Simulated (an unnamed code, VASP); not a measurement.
One calculation of CdO, two programs

```
CELL_PARAMETERS angstrom
0.00000 2.35912 2.35912
2.35912 0.00000 2.35912
2.35912 2.35912 0.00000
ATOMIC_POSITIONS crystal
Cd 0.00000 0.00000 0.00000
O 0.50000 0.50000 0.50000
```

Alike in both runs: task single point; functional PBE; k mesh 7 × 7 × 7; no spin polarisation.

|  | VASP | unnamed code |
| --- | --- | --- |
| version | VASP 6.6.1 | unnamed code |
| potentials or method | VASP PAW PBE potentials, release 64 (Cd_sv_GW, O) | PAW plane waves |
| plane-wave cutoff (eV) | 700 | 420 |
| occupations | fermi-dirac, width 0.1 eV | fermi-dirac |
| valence electrons in the cell | 26 | 26 |

```csv
,VASP,unnamed code,unnamed code less VASP
gap on the k mesh at the Fermi level (eV),none,none,-
pressure (GPa),4.1,4.3,+0.21
```

A gap of «none» marks a metal or a gap that the smearing closes.

Cost of the runs:

|  | VASP | unnamed code |
| --- | --- | --- |
| wall time | not given | 1.1 s |
| run on | 1 core | 1 thread |
| processor | Intel Xeon Platinum 8488C (Sapphire Rapids) | Arm Neoverse V1 |
| launch command | `mpirun -np 1 vasp_std > vasp.out` | `dft run input.yaml --threads 1 --pin off --max-ram 2560MiB --backend cpu --events-out ev --progress --plain --runs-dir out` |

Each run was timed once on a shared host, so it is rough. A run may also have computed things that aren't shown. The unnamed code was a development build.
